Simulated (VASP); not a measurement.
Write the native input for VASP 6.6.1 that does the following.

- Task: single point
- Functional: PBEsol
- Potentials or basis: VASP PAW PBE potentials, release 64 (La)
- Cutoff: 500 eV
- k mesh: 12 × 12 × 4
- Occupations: gaussian, width 0.15 eV
- Spin: no spin polarisation
- Dipole correction: no
- Second try: not_converged
- Further INCAR settings: ALGO = All; EDIFF = 1e-06; NBANDS = 30

The structure of La lies in POSCAR:

```
La
1.0
    3.8077000000      0.0000000000      0.0000000000
   -1.9038500000      3.2975649300      0.0000000000
    0.0000000000      0.0000000000     11.1487000000
La
4
Direct
    0.0000000000      0.0000000000      0.0000000000
    0.0000000000      0.0000000000      0.5000000000
    0.3333333333      0.6666666667      0.2500000000
    0.6666666667      0.3333333333      0.7500000000
```

The input as run:

INCAR

```
ALGO = All
EDIFF = 1E-6
ENCUT = 500
GGA = PS
GGA_COMPAT = False
ISEARCH = 1
ISIF = 2
ISMEAR = 0
KPAR = 4
LASPH = True
LCHARG = True
LMAXMIX = 6
LREAL = False
LVHAR = True
LWAVE = False
NBANDS = 30
NELM = 300
PREC = Accurate
SIGMA = 0.15
```

KPOINTS

```
k-points
0
Gamma
  12 12 4
```

Potentials or basis: VASP PAW PBE potentials, release 64 (La).

Run with:

```sh
$ cat potpaw_PBE.64/La/POTCAR > POTCAR
$ mpirun -np 4 vasp_std > vasp.out
```

It gave:

```json
{
 "Pressure": "-0.5 GPa",
 "Band gap on the k mesh": "zero (bands 22 and 23 overlap by 1.14 eV)"
}
```

Caveat: the PAW data sets were made with another functional, which shifts forces and pressure a little; spin-orbit coupling is left out, which moves the levels of the heavy elements.

It took 2 min on 4 MPI ranks on Intel(R) Xeon(R) Platinum 8488C (Sapphire Rapids), on a shared host, peak memory 0.55 GiB a rank.
